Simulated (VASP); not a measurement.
The system is Ta2H.

```
Ta H
1.0
     3.37244    0.00000    0.00000
     0.00000    3.37244    0.00000
     0.00000    0.00000    3.41011
Ta H
2 1
Direct
  0.50000 0.00000 0.74132
  0.00000 0.50000 0.25868
  0.00000 0.00000 0.00000
```

Program: VASP 6.6.1. Alike in all runs: task single point; no spin polarisation; cell as given; k mesh 10 × 10 × 10; cutoff (eV) 520; smearing methfessel-paxton 0.05 eV.

Question: Order these runs on this cell by their pressure, lowest first.
A. level r2SCAN; potentials or basis VASP PAW PBE potentials, release 64 (Ta_pv, H)
B. level PBEsol; potentials or basis VASP PAW PBE potentials, release 64 (Ta_pv, H)
C. level LDA; potentials or basis VASP PAW LDA potentials, release 64 (Ta_pv, H)

Answer: C (-8.3 GPa), B (-4.4 GPa), A (-0.3 GPa).

Caveats: the cell stands under tension (at least some runs); the PAW data sets were made with another functional, which shifts forces and pressure a little (at least some runs).

Wall times with 3 atoms in the input: LDA single point, 47 s; PBEsol single point, 51 s; r2SCAN single point, 3.6 min. They ran on one MPI rank of Intel Xeon Platinum 8259CL (Skylake/Cascade Lake). Each time covers all that its run computed. The hosts were shared, so the times are rough.
